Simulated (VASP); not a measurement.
# Sc3PIr4 (P-43m) in VASP: a series of runs

Sc3PIr4 is run at these levels: PBE; tasks: single point.

All numbers are computed with VASP 6.6.1; they aren't measurements. Logs are shortened: lines on timing, memory, paths and dates and some standing lists are left out, and cuts for length are marked.

## (1) The cell of the first run

Symmetry: P-43m, No. 215, cubic system. The conventional cell has a = 5.331 Å, b = 5.331 Å, c = 5.331 Å, α = 90.00°, β = 90.00°, γ = 90.00°. Within 3.4 Å of Sc (site symmetry -42m) lie 4 Ir at 2.56 Å and 2 P at 2.67 Å. Within 3.5 Å of P (site symmetry -43m) lie 6 Sc at 2.67 Å and 4 Ir at 2.90 Å. Within 3.4 Å of Ir (site symmetry 3m) lie 3 Sc at 2.56 Å and 3 Ir at 2.81 Å and 1 P at 2.90 Å.

The cell was generated, and may not be a known phase.

## (2) Single point, PBE

INCAR reads:

```
SYSTEM = Sc3PIr4
ALGO = Normal
EDIFF = 1E-6
ENCUT = 500
GGA = PE
GGA_COMPAT = .FALSE.
ISIF = 2
ISMEAR = 0
LASPH = .TRUE.
LCHARG = .FALSE.
LREAL = .FALSE.
LWAVE = .FALSE.
NBANDS = 47
NELM = 120
PREC = Accurate
SIGMA = 0.2
```

KPOINTS reads:

```
k-points
0
G
  3 3 3
  0 0 0
```

POSCAR reads:

```
Sc3PIr4
1.0
    5.3311625025      0.0000000000      0.0000000000
    0.0000000000      5.3311625025      0.0000000000
    0.0000000000      0.0000000000      5.3311625025
Sc P Ir
3 1 4
Direct
    0.0000000000      0.0000000000      0.5000000000
    0.0000000000      0.5000000000      0.0000000000
    0.5000000000      0.0000000000      0.0000000000
    0.0000000000      0.0000000000      0.0000000000
    0.3135361175      0.6864638825      0.6864638825
    0.6864638825      0.6864638825      0.3135361175
    0.6864638825      0.3135361175      0.6864638825
    0.3135361175      0.3135361175      0.3135361175
```

Potentials or basis: VASP PAW PBE potentials, release 64 (Sc_sv, P, Ir).

The run is started by

```bash
> cat potpaw_PBE.64/Sc_sv/POTCAR potpaw_PBE.64/P/POTCAR potpaw_PBE.64/Ir/POTCAR > POTCAR
> mpirun -np 1 vasp_std > vasp.out
```

OUTCAR:

```text
SYSTEM = Sc3PIr4
   EDIFF = 1E-6
   ENCUT = 500
   GGA = PE
   ISIF = 2
   ISMEAR = 0
   LASPH = .TRUE.
   LREAL = .FALSE.
   NELM = 120
   PREC = Accurate

 ion  position               nearest neighbor table
   1  0.000  0.000  0.500-   5 2.56   6 2.56   7 2.56   8 2.56   4 2.67   4 2.67
   2  0.000  0.500  0.000-   5 2.56   6 2.56   7 2.56   8 2.56   4 2.67   4 2.67
   3  0.500  0.000  0.000-   5 2.56   6 2.56   7 2.56   8 2.56   4 2.67   4 2.67
   4  0.000  0.000  0.000-   1 2.67   2 2.67   3 2.67   1 2.67   2 2.67   3 2.67   8 2.90   5 2.90
                             6 2.90   7 2.90
   5  0.314  0.686  0.686-   1 2.56   2 2.56   3 2.56   6 2.81   7 2.81   8 2.81   4 2.90
   6  0.686  0.686  0.314-   1 2.56   2 2.56   3 2.56   5 2.81   7 2.81   8 2.81   4 2.90
   7  0.686  0.314  0.686-   1 2.56   2 2.56   3 2.56   5 2.81   6 2.81   8 2.81   4 2.90
   8  0.314  0.314  0.314-   1 2.56   2 2.56   3 2.56   5 2.81   6 2.81   7 2.81   4 2.90

  LATTYP: Found a simple cubic cell.
 ALAT       =     5.3311625025

  Lattice vectors:

 A1 = (   5.3311625025,   0.0000000000,   0.0000000000)
 A2 = (   0.0000000000,   5.3311625025,   0.0000000000)
 A3 = (   0.0000000000,   0.0000000000,   5.3311625025)

Analysis of symmetry for initial positions (statically):
=====================================================================
 Subroutine PRICEL returns:
 Original cell was already a primitive cell.

 Routine SETGRP: Setting up the symmetry group for a
 simple cubic supercell.

 Subroutine GETGRP returns: Found 24 space group operations
 (whereof 24 operations were pure point group operations)
 out of a pool of 48 trial point group operations.

The static configuration has the point symmetry T_d .

Analysis of symmetry for dynamics (positions and initial velocities):
=====================================================================
 Subroutine PRICEL returns:
 Original cell was already a primitive cell.

 Routine SETGRP: Setting up the symmetry group for a
 simple cubic supercell.

 Subroutine GETGRP returns: Found 24 space group operations
 (whereof 24 operations were pure point group operations)
 out of a pool of 48 trial point group operations.

The dynamic configuration has the point symmetry T_d .

 Subroutine INISYM returns: Found 24 space group operations
 (whereof 24 operations are pure point group operations),
[... 90 lines left out ...]
   NSW    =      0    number of steps for IOM
   IBRION =     -1    ionic relax: 0-MD 1-quasi-New 2-CG
   NFREE  =      0    steps in history (QN), initial steepest desc. (CG)
   ISIF   =      2    stress and relaxation
   ISYM   =      2    0-nonsym 1-usesym 2-fastsym
   POTIM  = 0.5000    time-step for ionic-motion
   TEBEG  =    0.0;   TEEND  =   0.0 temperature during run
   PSTRESS=    0.0 pullay stress
   NELECT =      74.0000    total number of electrons
   NUPDOWN=      -1.0000    fix difference up-down
   EMIN   =  10.00;   EMAX   =-10.00  energy-range for DOS
   EFERMI =   0.00;   METHOD = LEGACY
   ISMEAR =     0;   SIGMA  =   0.20  broadening in eV -4-tet -1-fermi 0-gaus
   EFERMI_NEDOS =   21; number of points for ismear=-14 and -15
   IALGO  =     38    algorithm
   IMIX   =      4    mixing-type and parameters
     AMIX     =   0.40;   BMIX     =  1.00
     AMIX_MAG =   1.60;   BMIX_MAG =  1.00
  volume/ion in A,a.u.               =      18.94       127.81
  Fermi-wavevector in a.u.,A,eV,Ry     =   1.289229  2.436290 22.614407  1.662112
  Thomas-Fermi vector in A             =   2.421135
   LORBIT       =      0    0 simple, 1 ext, 2 COOP (PROOUT), +10 PAW based schemes
   GGA     = PE    functional components
   LHFCALC =     F    Hartree Fock is set to
   AEXX    =    0.0000 exact exchange contribution
   IVDW    =     0    specifies the selected vdW correction
   LEPSILON=     F    determine dielectric tensor
   LRPA    =     F    only Hartree local field effects (RPA)
 non-spin polarized calculation
 Gauss-broadening in eV      SIGMA  =   0.20
  energy-cutoff  :      500.00
  volume of cell :      151.52
 maximum number of plane-waves:      3887
 NGX is ok and might be reduce to    40
   NGX = 19   NGY = 19   NGZ = 19

 number of electron      74.0000030 magnetization

 Free energy of the ion-electron system (eV)
  ---------------------------------------------------
  ext. energy  EPLUGINS =         0.00000000
  ---------------------------------------------------
  free energy    TOTEN  =       -60.00458557 eV

  energy without entropy =      -59.92745898  energy(sigma->0) =      -59.96602228

 E-fermi :   5.3416     XC(G=0): -11.3141

 val. band max:        5.2168935000   @ k =   0.0000   0.0000   0.0000
 cond. band min:       5.3790060370   @ k =   0.3333   0.0000   0.0000
 fundamental gap:      0.1621125370
 Fermi energy:         5.3416100876

 k-point     1 :       0.0000    0.0000    0.0000
  band No.  band energies     occupation
      1     -43.0559      2.00000
      2     -43.0451      2.00000
      3     -43.0451      2.00000
      4     -21.9013      2.00000
      5     -21.9013      2.00000
      6     -21.9013      2.00000
[... 189 lines left out ...]
     46       8.8001      0.00000
     47       9.0784      0.00000

------------------------ aborting loop because EDIFF is reached ----------------------------------------

  FORCE on cell =-STRESS in cart. coord.  units (eV):
  Direction    XX          YY          ZZ          XY          YZ          ZX
  --------------------------------------------------------------------------------------
  -------------------------------------------------------------------------------------
  Total        0.7776508      0.7776508      0.7776508     -0.0000000     -0.0000000      0.0000000
  in kB        8.2229839      8.2229839      8.2229839     -0.0000000     -0.0000000      0.0000000
  external PRESSURE =       8.2229839 kB  Pullay stress =       0.0000000 kB

 VOLUME and BASIS-vectors are now :
 -----------------------------------------------------------------------------
  energy-cutoff  :      500.00
  volume of cell :      151.52
      direct lattice vectors                 reciprocal lattice vectors
     5.331162502  0.000000000  0.000000000     0.187576349  0.000000000  0.000000000
     0.000000000  5.331162502  0.000000000     0.000000000  0.187576349  0.000000000
     0.000000000  0.000000000  5.331162502     0.000000000  0.000000000  0.187576349

 POSITION                                       TOTAL-FORCE (eV/Angst)
 -----------------------------------------------------------------------------------
      0.00000      0.00000      2.66558        -0.000000     -0.000000     -0.000000
      0.00000      2.66558      0.00000        -0.000000     -0.000000     -0.000000
      2.66558      0.00000      0.00000        -0.000000     -0.000000     -0.000000
      0.00000      0.00000      0.00000        -0.000000     -0.000000     -0.000000
      1.67151      3.65965      3.65965         0.019483     -0.019483     -0.019483
      3.65965      3.65965      1.67151        -0.019483     -0.019483      0.019483
      3.65965      1.67151      3.65965        -0.019483      0.019483     -0.019483
      1.67151      1.67151      1.67151         0.019483      0.019483      0.019483
 -----------------------------------------------------------------------------------
    total drift:                               -0.000000     -0.000000     -0.000000

  FREE ENERGIE OF THE ION-ELECTRON SYSTEM (eV)
  ---------------------------------------------------
  free  energy   TOTEN  =       -60.0045855729 eV

  energy  without entropy=      -59.9274589813  energy(sigma->0) =      -59.96602228
```

OSZICAR:

```text
N       E                     dE             d eps       ncg     rms          rms(c)
DAV:   1     0.108133052884E+04    0.10813E+04   -0.32007E+04   376   0.158E+03
DAV:   2     0.683654269399E+02   -0.10130E+04   -0.99441E+03   400   0.581E+02
DAV:   3    -0.513505015183E+02   -0.11972E+03   -0.11003E+03   624   0.200E+02
DAV:   4    -0.624358627066E+02   -0.11085E+02   -0.10560E+02   624   0.697E+01
DAV:   5    -0.627783312066E+02   -0.34247E+00   -0.34049E+00   608   0.122E+01    0.205E+01
DAV:   6    -0.603666687444E+02    0.24117E+01   -0.63549E+00   608   0.214E+01    0.918E+00
DAV:   7    -0.601403249032E+02    0.22634E+00   -0.23741E+00   520   0.956E+00    0.328E+00
DAV:   8    -0.600158262563E+02    0.12450E+00   -0.86349E-01   616   0.770E+00    0.159E+00
DAV:   9    -0.600046186227E+02    0.11208E-01   -0.88925E-02   592   0.251E+00    0.457E-01
DAV:  10    -0.600044833109E+02    0.13531E-03   -0.60163E-03   616   0.524E-01    0.134E-01
DAV:  11    -0.600045601974E+02   -0.76887E-04   -0.84966E-04   560   0.246E-01    0.677E-02
DAV:  12    -0.600045925399E+02   -0.32342E-04   -0.72130E-05   592   0.655E-02    0.309E-02
DAV:  13    -0.600045847796E+02    0.77603E-05   -0.74760E-06   464   0.194E-02    0.515E-03
DAV:  14    -0.600045855729E+02   -0.79332E-06   -0.70474E-07   272   0.813E-03
   1 F= -.60004586E+02 E0= -.59966022E+02  d E =-.771266E-01
```

stdout:

```text
POSCAR found type information on POSCAR ScP Ir
 POSCAR found :  3 types and       8 ions
 scaLAPACK will be used
 LDA part: xc-table for (Slater+PW92), standard interpolation
 POSCAR, INCAR and KPOINTS ok, starting setup
 FFT: planning ... GRIDC
 FFT: planning ... GRID_SOFT
 FFT: planning ... GRID
 WAVECAR not read
 entering main loop
```

Run time: 51 s. Hardware: 1 thread of Intel Xeon (Emerald Rapids), shared host; peak memory 0.25 GiB.

Results:

| Property | Result |
| --- | --- |
| Free energy | -60.0046 eV |
| Pressure | 0.8 GPa |
| Largest force | 0.034 eV/Å |
| Band gap on the k mesh | 0.16 eV (least direct gap 0.26 eV) |

Forces in eV/Å, atoms in the order of the input:
```
Sc   0.000  0.000  0.000
Sc   0.000  0.000  0.000
Sc   0.000  0.000  0.000
P    0.000  0.000  0.000
Ir   0.019 -0.019 -0.019
Ir  -0.019 -0.019  0.019
Ir  -0.019  0.019 -0.019
Ir   0.019  0.019  0.019
```

Levels at points of the mesh, in eV from the valence-band top:
| k point | band 35 | band 36 | band 37 | band 38 | band 39 | band 40 |
| --- | --- | --- | --- | --- | --- | --- |
| (0.00, 0.00, 0.00) | 0.00 | 0.00 | 0.00 | 0.38 | 0.38 | 0.38 |

Caveat: spin-orbit coupling is left out, which moves the levels of the heavy elements; an odd mesh through Γ misses points on the zone boundary, where band edges can lie.

## (3) Single point, PBE

This run uses another cell than the first one, of 23.66 Å³/atom.

INCAR reads:

```
SYSTEM = Sc3PIr4
PREC = Accurate
ENCUT = 500
EDIFF = 1E-6
ISMEAR = 0
SIGMA = 0.2
LREAL = .False.
LASPH = .True.
NELM = 120
ALGO = Normal
ISIF = 2
LWAVE = .False.
LCHARG = .False.
GGA = PE
NBANDS = 47
GGA_COMPAT = .False.
```

KPOINTS reads:

```
Automatic mesh
0
Gamma
  3 3 3
  0 0 0
```

POSCAR reads:

```
Sc3PIr4
1.0
    5.7413642756      0.0000000000      0.0000000000
    0.0000000000      5.7413642756      0.0000000000
    0.0000000000      0.0000000000      5.7413642756
Sc P Ir
3 1 4
Direct
    0.0000000000      0.0000000000      0.5000000000
    0.0000000000      0.5000000000      0.0000000000
    0.5000000000      0.0000000000      0.0000000000
    0.5000000000      0.5000000000      0.5000000000
    0.7252867838      0.7252867838      0.2747132162
    0.7252867838      0.2747132162      0.7252867838
    0.2747132162      0.7252867838      0.7252867838
    0.2747132162      0.2747132162      0.2747132162
```

Potentials or basis: VASP PAW PBE potentials, release 64 (Sc_sv, P, Ir).

The run is started by

```bash
> cat potpaw_PBE.64/Sc_sv/POTCAR potpaw_PBE.64/P/POTCAR potpaw_PBE.64/Ir/POTCAR > POTCAR
> mpirun -np 1 vasp_std > vasp.out
```

It used 50 s of CPU time on 1 thread of Intel(R) Xeon(R) Processor (Emerald Rapids), on a shared host.

It converged, with:

```yaml
Free_energy: -58.9046 eV
Pressure: 0.4 GPa
Largest_force: 0.024 eV/Å
Band_gap_on_the_k_mesh: 0.47 eV (least direct gap 0.84 eV)
```

Forces on the atoms (eV/Å):
```
Sc   0.000  0.000  0.000
Sc   0.000  0.000  0.000
Sc   0.000  0.000  0.000
P    0.000  0.000  0.000
Ir   0.014  0.014 -0.014
Ir   0.014 -0.014  0.014
Ir  -0.014  0.014  0.014
Ir  -0.014 -0.014 -0.014
```

Levels at points of the mesh, in eV from the valence-band top:
```
           k point  band 35  band 36  band 37  band 38  band 39  band 40
(0.00, 0.00, 0.00)    -0.31    -0.31    -0.31     0.73     0.73     2.26
```

Caveat: spin-orbit coupling is left out, which moves the levels of the heavy elements; an odd mesh through Γ misses points on the zone boundary, where band edges can lie.
